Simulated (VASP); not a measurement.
# Ru (P6_3/mmc) in VASP: notebook

The runs below take Ru through single point, with r2SCAN.

All numbers are computed with VASP 6.6.1; they aren't measurements. Logs are shortened: lines on timing, memory, paths and dates and some standing lists are left out, and cuts for length are marked.

## (1) The cell of the first run

Symmetry: P6_3/mmc, No. 194, hexagonal system. Conventional cell: a = 2.727 Å, b = 2.727 Å, c = 8.754 Å, α = 90.00°, β = 90.00°, γ = 120.00°. Within 3.6 Å of Ru (site symmetry -3m) lie 12 Ru at 2.70 to 2.73 Å. Ru (site symmetry -6m2) has 12 Ru at 2.70 to 2.73 Å within 3.6 Å.

## (2) Single point, r2SCAN (14.10 Å³/atom)

POSCAR

```
Ru
1.0
    2.7272635589      0.0000000000      0.0000000000
   -1.3636317795      2.3618795249      0.0000000000
    0.0000000000      0.0000000000      8.7536010728
Ru
4
Direct
    0.0000000000      0.0000000000      0.0000000000
    0.0000000000      0.0000000000      0.5000000000
    0.3333333333      0.6666666667      0.2500000000
    0.6666666667      0.3333333333      0.7500000000
```

INCAR.step1

```
SYSTEM = Ru
ALGO = Normal
EDIFF = 1E-5
ENCUT = 620
GGA = PE
GGA_COMPAT = .FALSE.
ISMEAR = -1
LASPH = .TRUE.
LCHARG = .FALSE.
LREAL = .FALSE.
LWAVE = .TRUE.
NBANDS = 40
NELM = 120
PREC = Accurate
SIGMA = 0.1
```

INCAR.step2

```
SYSTEM = Ru
ALGO = Normal
EDIFF = 1E-6
ENCUT = 620
GGA_COMPAT = .FALSE.
ISIF = 2
ISMEAR = -1
ISTART = 1
LASPH = .TRUE.
LCHARG = .TRUE.
LELF = .TRUE.
LMIXTAU = .TRUE.
LREAL = .FALSE.
LVHAR = .TRUE.
LWAVE = .FALSE.
METAGGA = R2SCAN
NBANDS = 40
NELM = 120
PREC = Accurate
SIGMA = 0.1
```

KPOINTS

```
k-points
0
G
  15 15 4
  0 0 0
```

Potentials or basis: VASP PAW PBE potentials, release 64 (Ru_sv).

Command:

```console
> cat potpaw_PBE.64/Ru_sv/POTCAR > POTCAR
> cp INCAR.step1 INCAR
> mpirun -np 1 vasp_std > vasp.out
> cp INCAR.step2 INCAR
> mpirun -np 1 vasp_std > vasp.out
```

OUTCAR:

```text
SYSTEM = Ru
   EDIFF = 1E-6
   ENCUT = 620
   ISIF = 2
   ISMEAR = -1
   ISTART = 1
   LASPH = .TRUE.
   LREAL = .FALSE.
   METAGGA = R2SCAN
   NELM = 120
   PREC = Accurate

 ion  position               nearest neighbor table
   1  0.000  0.000  0.000-   3 2.70   4 2.70   4 2.70   3 2.70   4 2.70   3 2.70
   2  0.000  0.000  0.500-   3 2.70   4 2.70   4 2.70   3 2.70   4 2.70   3 2.70
   3  0.333  0.667  0.250-   1 2.70   2 2.70   1 2.70   2 2.70   1 2.70   2 2.70
   4  0.667  0.333  0.750-   1 2.70   2 2.70   1 2.70   2 2.70   1 2.70   2 2.70

  LATTYP: Found a hexagonal cell.
 ALAT       =     2.7272635589
 C/A-ratio  =     3.2096645167

  Lattice vectors:

 A1 = (   2.7272635589,   0.0000000000,   0.0000000000)
 A2 = (  -1.3636317795,   2.3618795249,   0.0000000000)
 A3 = (   0.0000000000,   0.0000000000,   8.7536010728)

Analysis of symmetry for initial positions (statically):
=====================================================================
 Subroutine PRICEL returns:
 Original cell was already a primitive cell.

 Routine SETGRP: Setting up the symmetry group for a
 hexagonal supercell.

 Subroutine GETGRP returns: Found 24 space group operations
 (whereof 12 operations were pure point group operations)
 out of a pool of 24 trial point group operations.

The static configuration has the point symmetry D_3d.
 The point group associated with its full space group is D_6h.

Analysis of symmetry for dynamics (positions and initial velocities):
=====================================================================
 Subroutine PRICEL returns:
 Original cell was already a primitive cell.

 Routine SETGRP: Setting up the symmetry group for a
 hexagonal supercell.

 Subroutine GETGRP returns: Found 24 space group operations
 (whereof 12 operations were pure point group operations)
 out of a pool of 24 trial point group operations.

The dynamic configuration has the point symmetry D_3d.
 The point group associated with its full space group is D_6h.

 Subroutine INISYM returns: Found 24 space group operations
 (whereof 12 operations are pure point group operations),
 and found     1 'primitive' translations

----------------------------------------------------------------------------------------

                                     Primitive cell

  volume of cell :      56.3860

  direct lattice vectors                    reciprocal lattice vectors
     2.727263559  0.000000000  0.000000000     0.366667899  0.211695810  0.000000000
    -1.363631779  2.361879525  0.000000000     0.000000000  0.423391621  0.000000000
[... 91 lines left out ...]
   EDIFFG = 0.1E-04   stopping-criterion for IOM
   NSW    =      0    number of steps for IOM
   IBRION =     -1    ionic relax: 0-MD 1-quasi-New 2-CG
   NFREE  =      0    steps in history (QN), initial steepest desc. (CG)
   ISIF   =      2    stress and relaxation
   ISYM   =      2    0-nonsym 1-usesym 2-fastsym
   POTIM  = 0.5000    time-step for ionic-motion
   TEBEG  =    0.0;   TEEND  =   0.0 temperature during run
   PSTRESS=    0.0 pullay stress
   NELECT =      64.0000    total number of electrons
   NUPDOWN=      -1.0000    fix difference up-down
   EMIN   =  10.00;   EMAX   =-10.00  energy-range for DOS
   EFERMI =   0.00;   METHOD = LEGACY
   ISMEAR =    -1;   SIGMA  =   0.10  broadening in eV -4-tet -1-fermi 0-gaus
   EFERMI_NEDOS =   21; number of points for ismear=-14 and -15
   IALGO  =     38    algorithm
   IMIX   =      4    mixing-type and parameters
     AMIX     =   0.40;   BMIX     =  1.00
     AMIX_MAG =   1.60;   BMIX_MAG =  1.00
  volume/ion in A,a.u.               =      14.10        95.13
  Fermi-wavevector in a.u.,A,eV,Ry     =   1.707698  3.227080 39.677730  2.916231
  Thomas-Fermi vector in A             =   2.786502
   LORBIT       =      0    0 simple, 1 ext, 2 COOP (PROOUT), +10 PAW based schemes
   METAGGA = R2SCAN    functional components
   LHFCALC =     F    Hartree Fock is set to
   AEXX    =    0.0000 exact exchange contribution
   IVDW    =     0    specifies the selected vdW correction
   LEPSILON=     F    determine dielectric tensor
   LRPA    =     F    only Hartree local field effects (RPA)
 non-spin polarized calculation
  energy-cutoff  :      620.00
  volume of cell :       56.39
 maximum number of plane-waves:      2017
 NGX is ok and might be reduce to    24

 number of electron      63.9999991 magnetization

 Free energy of the ion-electron system (eV)
  ---------------------------------------------------
  ext. energy  EPLUGINS =         0.00000000
  ---------------------------------------------------
  free energy    TOTEN  =      -101.52580049 eV

  energy without entropy =     -101.38550313  energy(sigma->0) =     -101.45565181

 E-fermi :  14.2659     XC(G=0): -15.2637

 val. band max:       14.2635218601   @ k =   0.3333   0.2000   0.5000
 cond. band min:      14.2706503880   @ k =   0.0667   0.0000   0.0000
 fundamental gap:      0.0071285280
 Fermi energy:        14.2658976726

 k-point     1 :       0.0000    0.0000    0.0000
  band No.  band energies     occupation
      1     -60.9518      2.00000
      2     -60.8775      2.00000
      3     -60.8413      2.00000
      4     -60.7657      2.00000
      5     -30.6047      2.00000
      6     -30.1144      2.00000
[... 1021 lines left out ...]
     39      20.9004      0.00000
     40      21.3959      0.00000

 [... further k-points ...]

------------------------ aborting loop because EDIFF is reached ----------------------------------------

  FORCE on cell =-STRESS in cart. coord.  units (eV):
  Direction    XX          YY          ZZ          XY          YZ          ZX
  --------------------------------------------------------------------------------------
  -------------------------------------------------------------------------------------
  Total       -4.2628652     -4.2628652     -4.0076866      0.0000000     -0.0000000     -0.0000000
  in kB     -121.1268950   -121.1268950   -113.8761387      0.0000000     -0.0000000     -0.0000000
  external PRESSURE =    -118.7099762 kB  Pullay stress =       0.0000000 kB

 VOLUME and BASIS-vectors are now :
 -----------------------------------------------------------------------------
  energy-cutoff  :      620.00
  volume of cell :       56.39
      direct lattice vectors                 reciprocal lattice vectors
     2.727263559  0.000000000  0.000000000     0.366667899  0.211695810  0.000000000
    -1.363631779  2.361879525  0.000000000     0.000000000  0.423391621  0.000000000
     0.000000000  0.000000000  8.753601073     0.000000000  0.000000000  0.114238699

 POSITION                                       TOTAL-FORCE (eV/Angst)
 -----------------------------------------------------------------------------------
      0.00000      0.00000      0.00000        -0.000000      0.000000      0.000000
      0.00000      0.00000      4.37680        -0.000000      0.000000      0.000000
     -0.00000      1.57459      2.18840        -0.000000      0.000000      0.000000
      1.36363      0.78729      6.56520         0.000000      0.000000     -0.000000
 -----------------------------------------------------------------------------------
    total drift:                               -0.000000      0.000000      0.000000

  FREE ENERGIE OF THE ION-ELECTRON SYSTEM (eV)
  ---------------------------------------------------
  free  energy   TOTEN  =      -101.5258004898 eV

  energy  without entropy=     -101.3855031260  energy(sigma->0) =     -101.45565181
```

OUTCAR.step1:

```text
SYSTEM = Ru
   EDIFF = 1E-5
   ENCUT = 620
   GGA = PE
   ISMEAR = -1
   LASPH = .TRUE.
   LREAL = .FALSE.
   NELM = 120
[... 1261 lines left out ...]
      0.00000      0.00000      4.37680         0.000000      0.000000      0.000000
     -0.00000      1.57459      2.18840        -0.000000      0.000000      0.000000
      1.36363      0.78729      6.56520         0.000000     -0.000000     -0.000000
 -----------------------------------------------------------------------------------
    total drift:                               -0.000000      0.000000      0.000000

  FREE ENERGIE OF THE ION-ELECTRON SYSTEM (eV)
  ---------------------------------------------------
  free  energy   TOTEN  =       -36.8544367060 eV

  energy  without entropy=      -36.7083402317  energy(sigma->0) =      -36.78138847
```

OSZICAR.step1:

```text
N       E                     dE             d eps       ncg     rms          rms(c)
DAV:   1     0.106233505214E+04    0.10623E+04   -0.44143E+04  6480   0.209E+03
DAV:   2     0.501557728410E+01   -0.10573E+04   -0.10228E+04  7240   0.679E+02
DAV:   3    -0.386597745608E+02   -0.43675E+02   -0.41606E+02  7704   0.147E+02
DAV:   4    -0.394389652454E+02   -0.77919E+00   -0.77098E+00  6808   0.205E+01
DAV:   5    -0.394514461175E+02   -0.12481E-01   -0.12478E-01  7312   0.266E+00    0.345E+01
DAV:   6    -0.369540339943E+02    0.24974E+01   -0.79738E+00  6584   0.197E+01    0.585E+00
DAV:   7    -0.368864224924E+02    0.67612E-01   -0.44494E-01  7248   0.490E+00    0.200E+00
DAV:   8    -0.368733711875E+02    0.13051E-01   -0.18453E-01  7176   0.439E+00    0.155E+00
DAV:   9    -0.368541184261E+02    0.19253E-01   -0.47149E-02  7416   0.224E+00    0.158E-01
DAV:  10    -0.368544258790E+02   -0.30745E-03   -0.32739E-03  6760   0.553E-01    0.671E-02
DAV:  11    -0.368544286977E+02   -0.28187E-05   -0.13398E-04  7200   0.127E-01    0.273E-02
DAV:  12    -0.368544367060E+02   -0.80084E-05   -0.11504E-05  3440   0.319E-02
   1 F= -.36854437E+02 E0= -.36781388E+02  d E =-.146096E+00
```

Wall time 12 min (1 thread of Intel Xeon Platinum 8259CL at 2.50GHz (Skylake/Cascade Lake), shared host); peak memory 0.3 GiB.

What came out:

```
Free energy            : -101.5258 eV
Pressure               : -11.9 GPa
Band gap on the k mesh : zero (bands 32 and 33 overlap by 2.74 eV)
```

Stress tensor (GPa, compression positive):
```
-12.11   0.00   0.00
  0.00 -12.11   0.00
  0.00   0.00 -11.39
```

Levels at points of the mesh, in eV from the Fermi level:
```csv
k point,band 28,band 29,band 30,band 31,band 32,band 33,band 34,band 35,band 36,band 37
"(0.00, 0.00, 0.00)",-2.19,-2.19,-2.10,-2.10,-0.81,-0.81,-0.09,-0.09,0.56,0.56
"(0.00, 0.00, 0.50)",-2.39,-2.39,-2.39,-0.66,-0.66,-0.40,-0.40,-0.40,-0.40,1.06
```

Caveat: the cell stands under tension; the PAW data sets were made with another functional, which shifts forces and pressure a little.

## (3) Single point, r2SCAN, collinear spin, ferromagnetic start (13.54 Å³/atom)

This run uses another cell than the first one, of 13.54 Å³/atom.

POSCAR

```
Ru
1.0
    2.6913986611      0.0000000000      0.0000000000
   -1.3456993305      2.3308196122      0.0000000000
    0.0000000000      0.0000000000      8.6360974167
Ru
4
Direct
    1.0000000000      0.0000000000      0.0000000000
    1.0000000000      0.0000000000      0.5000000000
    0.3333333333      0.6666666667      0.2500000000
    0.6666666667      0.3333333333      0.7500000000
```

INCAR.step1

```
SYSTEM = Ru
  PREC = Accurate
  ENCUT = 520
  ISMEAR = -1
  SIGMA = 0.05
  LREAL = .FALSE.
  LASPH = .TRUE.
  NELM = 150
  ISPIN = 2
  MAGMOM = 1 1 1 1
  LMAXMIX = 4
  NBANDS = 40
  GGA = PE
  ALGO = Normal
  EDIFF = 1E-4
  LWAVE = .TRUE.
  LCHARG = .FALSE.
```

INCAR.step2

```
SYSTEM = Ru
  PREC = Accurate
  ENCUT = 520
  EDIFF = 1E-6
  ISMEAR = -1
  SIGMA = 0.05
  LREAL = .FALSE.
  LASPH = .TRUE.
  NELM = 150
  ALGO = Normal
  ISIF = 2
  LWAVE = .FALSE.
  LCHARG = .TRUE.
  ISPIN = 2
  MAGMOM = 1 1 1 1
  LORBIT = 11
  LMAXMIX = 4
  METAGGA = R2SCAN
  LMIXTAU = .TRUE.
  LELF = .TRUE.
  LVHAR = .TRUE.
  NBANDS = 40
  ISTART = 1
```

KPOINTS

```
Automatic mesh
0
G
  18 18 5
  0 0 0
```

Potentials or basis: VASP PAW PBE potentials, release 64 (Ru_pv).

Command:

```console
> cat potpaw_PBE.64/Ru_pv/POTCAR > POTCAR
> cp INCAR.step1 INCAR
> mpirun -np 1 vasp_std > vasp.out
> cp INCAR.step2 INCAR
> mpirun -np 1 vasp_std > vasp.out
```

OUTCAR:

```text
SYSTEM = Ru
   PREC = Accurate
   ENCUT = 520
   EDIFF = 1E-6
   ISMEAR = -1
   LREAL = .FALSE.
   LASPH = .TRUE.
   NELM = 150
   ISIF = 2
   ISPIN = 2
   LORBIT = 11
   METAGGA = R2SCAN
   ISTART = 1

 ion  position               nearest neighbor table
   1  0.000  0.000  0.000-   3 2.66   4 2.66   3 2.66   4 2.66   4 2.66   3 2.66
   2  0.000  0.000  0.500-   3 2.66   4 2.66   3 2.66   4 2.66   4 2.66   3 2.66
   3  0.333  0.667  0.250-   1 2.66   2 2.66   1 2.66   2 2.66   1 2.66   2 2.66
   4  0.667  0.333  0.750-   1 2.66   2 2.66   1 2.66   2 2.66   1 2.66   2 2.66

  LATTYP: Found a hexagonal cell.
 ALAT       =     2.6913986611
 C/A-ratio  =     3.2087767381

  Lattice vectors:

 A1 = (   2.6913986611,   0.0000000000,   0.0000000000)
 A2 = (  -1.3456993305,   2.3308196122,   0.0000000000)
 A3 = (   0.0000000000,   0.0000000000,   8.6360974167)

Analysis of symmetry for initial positions (statically):
=====================================================================
 Subroutine PRICEL returns:
 Original cell was already a primitive cell.

 Routine SETGRP: Setting up the symmetry group for a
 hexagonal supercell.

[... 2272 lines left out ...]
  --------------------------------------------------------------------------------------
  -------------------------------------------------------------------------------------
  Total        0.3185183      0.3185183      0.8224447      0.0000000      0.0000000      0.0000000
  in kB        9.4197804      9.4197804     24.3227708      0.0000000      0.0000000      0.0000000
  external PRESSURE =      14.3874438 kB  Pullay stress =       0.0000000 kB

 VOLUME and BASIS-vectors are now :
 -----------------------------------------------------------------------------
  energy-cutoff  :      520.00
  volume of cell :       54.18
      direct lattice vectors                 reciprocal lattice vectors
     2.691398661  0.000000000  0.000000000     0.371554023  0.214516815  0.000000000
    -1.345699331  2.330819612  0.000000000     0.000000000  0.429033630  0.000000000
     0.000000000  0.000000000  8.636097417     0.000000000  0.000000000  0.115793043

 POSITION                                       TOTAL-FORCE (eV/Angst)
 -----------------------------------------------------------------------------------
      0.00000      0.00000      0.00000        -0.000000      0.000000      0.000000
      0.00000      0.00000      4.31805         0.000000      0.000000      0.000000
     -0.00000      1.55388      2.15902        -0.000000      0.000000      0.000000
      1.34570      0.77694      6.47707         0.000000     -0.000000     -0.000000
 -----------------------------------------------------------------------------------
    total drift:                                0.000000     -0.000000      0.000000

  FREE ENERGIE OF THE ION-ELECTRON SYSTEM (eV)
  ---------------------------------------------------
  free  energy   TOTEN  =      -101.3836514734 eV

  energy  without entropy=     -101.3528472933  energy(sigma->0) =     -101.36824938

 total charge

# of ion       s       p       d       tot
------------------------------------------
    1        0.412   6.313   5.954  12.680
    2        0.412   6.313   5.954  12.680
    3        0.412   6.313   5.960  12.685
    4        0.412   6.313   5.960  12.685
--------------------------------------------------
tot          1.647  25.253  23.830  50.730

 magnetization (x)

# of ion       s       p       d       tot
------------------------------------------
    1        0.000   0.000  -0.000  -0.000
    2        0.000   0.000  -0.000  -0.000
    3       -0.000   0.000   0.000   0.000
    4       -0.000   0.000   0.000   0.000
--------------------------------------------------
tot         -0.000   0.000   0.000   0.000
```

OUTCAR.step1:

```text
SYSTEM = Ru
   PREC = Accurate
   ENCUT = 520
   ISMEAR = -1
   LREAL = .FALSE.
   LASPH = .TRUE.
   NELM = 150
[... 2318 lines left out ...]
      0.00000      0.00000      4.31805        -0.000000      0.000000      0.000000
     -0.00000      1.55388      2.15902         0.000000     -0.000000     -0.000000
      1.34570      0.77694      6.47707        -0.000000      0.000000      0.000000
 -----------------------------------------------------------------------------------
    total drift:                                0.000000     -0.000000      0.000000

  FREE ENERGIE OF THE ION-ELECTRON SYSTEM (eV)
  ---------------------------------------------------
  free  energy   TOTEN  =       -36.6140043315 eV

  energy  without entropy=      -36.5816862782  energy(sigma->0) =      -36.59784530
```

OSZICAR.step1:

```text
N       E                     dE             d eps       ncg     rms          rms(c)
DAV:   1     0.678073791878E+03    0.67807E+03   -0.32728E+04 17760   0.155E+03
DAV:   2    -0.195571780474E+02   -0.69763E+03   -0.67352E+03 18272   0.496E+02
DAV:   3    -0.386108778631E+02   -0.19054E+02   -0.18750E+02 20912   0.918E+01
DAV:   4    -0.388026438330E+02   -0.19177E+00   -0.19160E+00 22040   0.846E+00
DAV:   5    -0.388056574849E+02   -0.30137E-02   -0.30019E-02 20688   0.970E-01    0.263E+01
DAV:   6    -0.364993811993E+02    0.23063E+01   -0.61016E+00 20704   0.171E+01    0.784E+00
DAV:   7    -0.365923497193E+02   -0.92969E-01   -0.99216E-01 20336   0.613E+00    0.440E+00
DAV:   8    -0.366110405505E+02   -0.18691E-01   -0.27392E-01 20416   0.482E+00    0.200E+00
DAV:   9    -0.366102879637E+02    0.75259E-03   -0.17660E-01 19840   0.374E+00    0.135E+00
DAV:  10    -0.366129369752E+02   -0.26490E-02   -0.44614E-02 20192   0.187E+00    0.232E-01
DAV:  11    -0.366139971610E+02   -0.10602E-02   -0.29947E-03 20416   0.405E-01    0.600E-02
DAV:  12    -0.366140043315E+02   -0.71705E-05   -0.46200E-05 12976   0.508E-02
   1 F= -.36614004E+02 E0= -.36597845E+02  d E =-.323181E-01  mag=     0.0017
```

Wall time 40 min (1 thread of Oxide Virtual Turin-like, shared host); peak memory 0.38 GiB.

What came out:

```
Free energy                                           : -101.3837 eV
Pressure                                              : 1.4 GPa
Band gap on the k mesh                                : zero (filled and empty bands overlap)
Net moment                                            : 0.00 μB per cell
Valence electrons inside the program's atomic spheres : Ru 12.68, 12.69 (each value once)
```

Stress tensor (GPa, compression positive):
```
0.94 0.00 0.00
0.00 0.94 0.00
0.00 0.00 2.43
```

Caveat: an empty level that is flat over the whole mesh can mark a ghost state of the potentials, or a narrow d or f band; the PAW data sets were made with another functional, which shifts forces and pressure a little.

(Continued in part 2 of 2.)
